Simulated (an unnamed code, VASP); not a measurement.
**One calculation of Si3Ni, two programs**

```
CELL_PARAMETERS angstrom
3.74364 0.00000 0.00000
0.00000 3.74364 0.00000
0.00000 0.00000 3.74364
ATOMIC_POSITIONS crystal
Si 0.00000 0.50000 0.50000
Si 0.50000 0.00000 0.50000
Si 0.50000 0.50000 0.00000
Ni 0.00000 0.00000 0.00000
```

Change from the starting cell: species swapped into the LaTl3 type (Pm-3m, No. 221).

Alike in both runs: functional PBE; k mesh 12 × 12 × 12; occupations gaussian, width 0.1 eV; no spin polarisation.

The unnamed code relaxed the structure, and its values are those at the end. VASP's run is a single point on that final structure, the one shown.

```csv
,VASP,unnamed code
version,VASP 6.6.1,unnamed code
potentials or method,"VASP PAW PBE potentials, release 64 (Si, Ni)","scalar-relativistic, plane waves, PAW"
plane-wave cutoff (eV),520,420
valence electrons in the cell,22,30
```

```csv
,VASP,unnamed code,unnamed code less VASP
gap on the k mesh at the Fermi level (eV),none,none,-
pressure (GPa),0.1,0.0,-0.04
```

A gap of «none» marks a metal or a gap that the smearing closes. VASP's potentials hold 22 valence electrons a cell and the unnamed code's 30, so a difference there can come from the potentials and not from the codes.

How long it took:

- unnamed code: 44 s of wall time on 1 thread of an Intel Xeon at 2.5 GHz (Skylake/Cascade Lake), started by `dft run input.yaml --threads 1 --pin off --max-ram 2560MiB --backend cpu --events-out ev --progress --plain --runs-dir out`.

Each time is that of a single run on a shared host, so it is rough. The unnamed code's time covers its whole relaxation, of 4 steps. The unnamed code was a development build. These times show the scale of the cost.
